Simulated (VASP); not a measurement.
# Mg7Se (R3m) in VASP: further runs

Mg7Se is run at these levels: PBE; tasks: single point.

All numbers are computed with VASP 6.6.1; they aren't measurements. Logs are shortened: lines on timing, memory, paths and dates and some standing lists are left out, and cuts for length are marked.

## (1) The cell of the first run

Symmetry: R3m, No. 160, trigonal system. The conventional cell has a = 9.074 Å, b = 9.074 Å, c = 8.970 Å, α = 90.00°, β = 90.00°, γ = 120.00°. Mg (site symmetry 1) has 7 Mg at 2.97 to 3.58 Å and 2 Se at 3.05 to 3.83 Å within 3.9 Å. Mg (site symmetry 3m) has 1 Se at 2.67 Å and 12 Mg at 3.21 to 3.58 Å within 3.6 Å. Within 3.5 Å of Se (site symmetry 3m) lie 7 Mg at 2.67 to 3.05 Å.

The cell was generated, and may not be a known phase.

## (2) Single point, PBE

INCAR

```
PREC     = Accurate       # precision mode
ENCUT    = 600            # plane-wave cutoff, eV
EDIFF    = 1E-6           # SCF threshold, eV
ISMEAR   = 0              # smearing method
SIGMA    = 0.2            # smearing width, eV
LREAL    = False          # projectors in reciprocal space
LASPH    = True           # aspherical terms in the spheres
NELM     = 120            # most SCF steps
ALGO     = Normal         # electronic algorithm
ISIF     = 2              # what is computed and relaxed
LWAVE    = False          # write WAVECAR
LCHARG   = False          # write CHGCAR
GGA      = PE             # functional
NBANDS   = 20             # bands
GGA_COMPAT= False
```

KPOINTS

```
Automatic mesh
0
Gamma
  3 3 3
```

POSCAR

```
Mg7Se
1.0
    4.5368430909      2.6193475798      2.9900252626
   -4.5368430909      2.6193475798      2.9900252626
    0.0000000000     -5.2386951596      2.9900252626
Mg Se
7 1
Direct
    0.2184540600      0.8908647509      0.5471631157
    0.5471631157      0.2184540600      0.8908647509
    0.8908647509      0.5471631157      0.2184540600
    0.5471631157      0.8908647509      0.2184540600
    0.8908647509      0.2184540600      0.5471631157
    0.2184540600      0.5471631157      0.8908647509
   -0.0022507486     -0.0022507486     -0.0022507486
    0.2948945353      0.2948945353      0.2948945353
```

Potentials or basis: VASP PAW PBE potentials, release 64 (Mg, Se).

On the command line:

```sh
$ cat potpaw_PBE.64/Mg/POTCAR potpaw_PBE.64/Se/POTCAR > POTCAR
$ mpirun -np 1 vasp_std > vasp.out
```

OUTCAR:

```text
PREC = Accurate
   ENCUT = 600
   EDIFF = 1E-6
   ISMEAR = 0
   LREAL = False
   LASPH = True
   NELM = 120
   ISIF = 2
   GGA = PE

 ion  position               nearest neighbor table
   1  0.218  0.891  0.547-   5 2.97   4 2.98   2 2.99   3 2.99   8 3.05   6 3.12   7 3.21   7 3.58

   2  0.547  0.218  0.891-   4 2.97   6 2.98   1 2.99   3 2.99   8 3.05   5 3.12   7 3.21   7 3.58

   3  0.891  0.547  0.218-   6 2.97   5 2.98   1 2.99   2 2.99   8 3.05   4 3.12   7 3.21   7 3.58

   4  0.547  0.891  0.218-   2 2.97   1 2.98   5 2.99   6 2.99   8 3.05   3 3.12   7 3.21   7 3.58

   5  0.891  0.218  0.547-   1 2.97   3 2.98   6 2.99   4 2.99   8 3.05   2 3.12   7 3.21   7 3.58

   6  0.218  0.547  0.891-   3 2.97   2 2.98   5 2.99   4 2.99   8 3.05   1 3.12   7 3.21   7 3.58

   7  0.998  0.998  0.998-   8 2.67   5 3.21   1 3.21   3 3.21   4 3.21   6 3.21   2 3.21   5 3.58
                             1 3.58   6 3.58   2 3.58   4 3.58   3 3.58
   8  0.295  0.295  0.295-   7 2.67   5 3.05   1 3.05   6 3.05   2 3.05   4 3.05   3 3.05

  LATTYP: Found a trigonal (rhomboedric) cell.
 ALAT       =     6.0319298774
 COS(alpha) =    -0.1314228512

  Lattice vectors:

 A1 = (   4.5368430909,   2.6193475798,   2.9900252626)
 A2 = (  -4.5368430909,   2.6193475798,   2.9900252626)
 A3 = (   0.0000000000,  -5.2386951596,   2.9900252626)

Analysis of symmetry for initial positions (statically):
=====================================================================
 Subroutine PRICEL returns:
 Original cell was already a primitive cell.

 Routine SETGRP: Setting up the symmetry group for a
 trigonal (rhombohedral) supercell.

 Subroutine GETGRP returns: Found  6 space group operations
 (whereof  6 operations were pure point group operations)
 out of a pool of 12 trial point group operations.

The static configuration has the point symmetry C_3v.

Analysis of symmetry for dynamics (positions and initial velocities):
=====================================================================
 Subroutine PRICEL returns:
 Original cell was already a primitive cell.

 Routine SETGRP: Setting up the symmetry group for a
 trigonal (rhombohedral) supercell.

 Subroutine GETGRP returns: Found  6 space group operations
 (whereof  6 operations were pure point group operations)
[... 95 lines left out ...]
   EDIFF  = 0.1E-05   stopping-criterion for ELM
   LREAL  =      F    real-space projection
   EDIFFG = 0.1E-04   stopping-criterion for IOM
   NSW    =      0    number of steps for IOM
   IBRION =     -1    ionic relax: 0-MD 1-quasi-New 2-CG
   NFREE  =      0    steps in history (QN), initial steepest desc. (CG)
   ISIF   =      2    stress and relaxation
   ISYM   =      2    0-nonsym 1-usesym 2-fastsym
   POTIM  = 0.5000    time-step for ionic-motion
   TEBEG  =    0.0;   TEEND  =   0.0 temperature during run
   PSTRESS=    0.0 pullay stress
   NELECT =      20.0000    total number of electrons
   NUPDOWN=      -1.0000    fix difference up-down
   EMIN   =  10.00;   EMAX   =-10.00  energy-range for DOS
   EFERMI =   0.00;   METHOD = LEGACY
   ISMEAR =     0;   SIGMA  =   0.20  broadening in eV -4-tet -1-fermi 0-gaus
   EFERMI_NEDOS =   21; number of points for ismear=-14 and -15
   IALGO  =     38    algorithm
   IMIX   =      4    mixing-type and parameters
     AMIX     =   0.40;   BMIX     =  1.00
     AMIX_MAG =   1.60;   BMIX_MAG =  1.00
  volume/ion in A,a.u.               =      26.65       179.84
  Fermi-wavevector in a.u.,A,eV,Ry     =   0.743864  1.405700  7.528571  0.553334
  Thomas-Fermi vector in A             =   1.839081
   LORBIT       =      0    0 simple, 1 ext, 2 COOP (PROOUT), +10 PAW based schemes
   GGA     = PE    functional components
   LHFCALC =     F    Hartree Fock is set to
   AEXX    =    0.0000 exact exchange contribution
   IVDW    =     0    specifies the selected vdW correction
   LEPSILON=     F    determine dielectric tensor
   LRPA    =     F    only Hartree local field effects (RPA)
 non-spin polarized calculation
 Gauss-broadening in eV      SIGMA  =   0.20
  energy-cutoff  :      600.00
  volume of cell :      213.19
 maximum number of plane-waves:      7132
   NGX = 25   NGY = 25   NGZ = 25

 number of electron      20.0000000 magnetization

 Free energy of the ion-electron system (eV)
  ---------------------------------------------------
  ext. energy  EPLUGINS =         0.00000000
  ---------------------------------------------------
  free energy    TOTEN  =       -13.09815912 eV

  energy without entropy =      -13.02051028  energy(sigma->0) =      -13.05933470

 E-fermi :   1.8542     XC(G=0):  -8.0626

 val. band max:        1.7554308560   @ k =   0.3333  -0.0000   0.0000
 cond. band min:       1.8631851363   @ k =   0.0000   0.0000   0.0000
 fundamental gap:      0.1077542803
 Fermi energy:         1.8541906606

 k-point     1 :       0.0000    0.0000    0.0000
  band No.  band energies     occupation
      1     -10.8944      2.00000
      2      -3.4447      2.00000
      3      -1.9498      2.00000
      4      -1.9498      2.00000
      5      -1.5216      2.00000
      6      -0.3022      2.00000
[... 127 lines left out ...]
     19       6.6403      0.00000
     20       6.7700      0.00000

------------------------ aborting loop because EDIFF is reached ----------------------------------------

  FORCE on cell =-STRESS in cart. coord.  units (eV):
  Direction    XX          YY          ZZ          XY          YZ          ZX
  --------------------------------------------------------------------------------------
  -------------------------------------------------------------------------------------
  Total       -0.0712654     -0.0712654     -0.1447288     -0.0000000      0.0000000      0.0000000
  in kB       -0.5355703     -0.5355703     -1.0876582     -0.0000000      0.0000000      0.0000000
  external PRESSURE =      -0.7195996 kB  Pullay stress =       0.0000000 kB

 VOLUME and BASIS-vectors are now :
 -----------------------------------------------------------------------------
  energy-cutoff  :      600.00
  volume of cell :      213.19
      direct lattice vectors                 reciprocal lattice vectors
     4.536843091  2.619347580  2.990025263     0.110208793  0.063629076  0.111481778
    -4.536843091  2.619347580  2.990025263    -0.110208793  0.063629076  0.111481778
     0.000000000 -5.238695160  2.990025263     0.000000000 -0.127258152  0.111481778

 POSITION                                       TOTAL-FORCE (eV/Angst)
 -----------------------------------------------------------------------------------
     -3.05062      0.03927      4.95292        -0.000112      0.008060      0.001078
      1.49130     -2.66155      4.95292        -0.006924     -0.004127      0.001078
      1.55932      2.62228      4.95292         0.007036     -0.003933      0.001078
     -1.55932      2.62228      4.95292        -0.007036     -0.003933      0.001078
      3.05062      0.03927      4.95292         0.000112      0.008060      0.001078
     -1.49130     -2.66155      4.95292         0.006924     -0.004127      0.001078
      0.00000      0.00000      8.94989        -0.000000      0.000000      0.028229
      0.00000      0.00000      2.64523        -0.000000      0.000000     -0.034700
 -----------------------------------------------------------------------------------
    total drift:                               -0.000000     -0.000000     -0.000593

  FREE ENERGIE OF THE ION-ELECTRON SYSTEM (eV)
  ---------------------------------------------------
  free  energy   TOTEN  =       -13.0981591224 eV

  energy  without entropy=      -13.0205102823  energy(sigma->0) =      -13.05933470
```

OSZICAR:

```text
N       E                     dE             d eps       ncg     rms          rms(c)
DAV:   1     0.447399939197E+02    0.44740E+02   -0.68516E+03   240   0.823E+02
DAV:   2    -0.732376848751E+01   -0.52064E+02   -0.48654E+02   304   0.107E+02
DAV:   3    -0.134333697009E+02   -0.61096E+01   -0.60458E+01   308   0.310E+01
DAV:   4    -0.135400580055E+02   -0.10669E+00   -0.10661E+00   284   0.499E+00
DAV:   5    -0.135410559177E+02   -0.99791E-03   -0.99788E-03   288   0.526E-01    0.396E+00
DAV:   6    -0.131292444575E+02    0.41181E+00   -0.64705E-01   328   0.367E+00    0.230E+00
DAV:   7    -0.131109910630E+02    0.18253E-01   -0.37795E-01   280   0.225E+00    0.101E+00
DAV:   8    -0.131034818922E+02    0.75092E-02   -0.70510E-02   284   0.115E+00    0.296E-01
DAV:   9    -0.130987993903E+02    0.46825E-02   -0.31552E-02   284   0.897E-01    0.151E-01
DAV:  10    -0.130980903217E+02    0.70907E-03   -0.44660E-03   260   0.392E-01    0.727E-02
DAV:  11    -0.130981614711E+02   -0.71149E-04   -0.14797E-03   284   0.150E-01    0.238E-02
DAV:  12    -0.130981605994E+02    0.87171E-06   -0.37489E-05   268   0.291E-02    0.128E-02
DAV:  13    -0.130981594088E+02    0.11906E-05   -0.38287E-06   272   0.809E-03    0.801E-03
DAV:  14    -0.130981591224E+02    0.28644E-06   -0.23886E-06   192   0.571E-03
   1 F= -.13098159E+02 E0= -.13059335E+02  d E =-.776488E-01
```

stdout:

```text
POSCAR found type information on POSCAR MgSe
 POSCAR found :  2 types and       8 ions
 scaLAPACK will be used
 LDA part: xc-table for (Slater+PW92), standard interpolation
 POSCAR, INCAR and KPOINTS ok, starting setup
 FFT: planning ... GRIDC
 FFT: planning ... GRID_SOFT
 FFT: planning ... GRID
 WAVECAR not read
 entering main loop
```

Wall time 69 s (1 thread of Intel Xeon 8481C, shared host); peak memory 0.31 GiB.

What came out:

| Property | Result |
| --- | --- |
| Free energy | -13.0982 eV |
| Pressure | -0.1 GPa |
| Largest force | 0.035 eV/Å |
| Band gap on the k mesh | 0.01 eV (least direct gap 0.12 eV) |

Forces in eV/Å, atoms in the order of the input:
```
Mg   0.000  0.008  0.001
Mg  -0.007 -0.004  0.001
Mg   0.007 -0.004  0.001
Mg  -0.007 -0.004  0.001
Mg   0.000  0.008  0.001
Mg   0.007 -0.004  0.001
Mg   0.000  0.000  0.028
Se   0.000  0.000 -0.035
```

Levels at points of the mesh, in eV from the valence-band top:
| k point | band 8 | band 9 | band 10 | band 11 | band 12 | band 13 |
| --- | --- | --- | --- | --- | --- | --- |
| (0.00, 0.00, 0.00) | -0.51 | -0.51 | 0.00 | 0.45 | 0.45 | 1.13 |

Caveat: the smearing spreads over this small gap. A k mesh can miss the band edges.

## (3) Single point, PBE

This run uses another cell than the first one, of 30.85 Å³/atom.

INCAR

```
SYSTEM = Mg7Se
PREC = Accurate
ENCUT = 600
EDIFF = 1E-6
ISMEAR = 0
SIGMA = 0.2
LREAL = .FALSE.
LASPH = .TRUE.
NELM = 120
ALGO = Normal
ISIF = 2
LWAVE = .FALSE.
LCHARG = .TRUE.
GGA = PE
LELF = .TRUE.
LVHAR = .TRUE.
NBANDS = 20
GGA_COMPAT = .FALSE.
```

KPOINTS

```
regular mesh
0
G
  3 3 3
  0 0 0
```

POSCAR

```
Mg7Se
1.0
    3.8715291717      2.2352284076      4.7528100628
   -3.8715291717      2.2352284076      4.7528100628
    0.0000000000     -4.4704568207      4.7528100602
Mg Se
7 1
Direct
    0.4413927121      0.0302942214      0.4413927121
    0.4413927121      0.4413927121      0.0302942214
    0.0302942214      0.4413927121      0.4413927121
    0.2196665795      0.8460778407      0.2196665795
    0.2196665795      0.2196665795      0.8460778407
    0.8460778407      0.2196665795      0.2196665795
    0.4995580054      0.4995580054      0.4995580054
    0.6879540794      0.6879540794      0.6879540794
```

Potentials or basis: VASP PAW PBE potentials, release 64 (Mg, Se).

On the command line:

```sh
$ cat potpaw_PBE.64/Mg/POTCAR potpaw_PBE.64/Se/POTCAR > POTCAR
$ mpirun -np 1 vasp_std > vasp.out
```

Run time: 60 s. Hardware: 1 thread of Intel Xeon 8481C, shared host; peak memory 0.41 GiB.

Results (log left out):

- Free energy: -13.0564 eV
- Pressure: 0.6 GPa
- Largest force: 0.049 eV/Å
- Band gap on the k mesh: zero (bands 10 and 11 overlap by 0.57 eV)

Forces on the atoms (eV/Å):
```
Mg   0.005 -0.003 -0.002
Mg   0.000  0.006 -0.002
Mg  -0.005 -0.003 -0.002
Mg  -0.041  0.024  0.013
Mg   0.000 -0.048  0.013
Mg   0.041  0.024  0.013
Mg   0.000  0.000  0.011
Se   0.000  0.000 -0.043
```

Stress tensor (GPa, compression positive):
```
0.71 0.00 0.00
0.00 0.71 0.00
0.00 0.00 0.25
```

Levels at points of the mesh, in eV from the Fermi level:
```csv
k point,band 8,band 9,band 10,band 11,band 12,band 13
"(0.00, 0.00, 0.00)",-2.00,-0.60,-0.60,-0.38,0.28,0.67
```

Caveat: semilocal functionals underestimate gaps, and a narrow one can read as zero.

The gap in the log of VASP goes by the Fermi energy; the results here count the filled bands.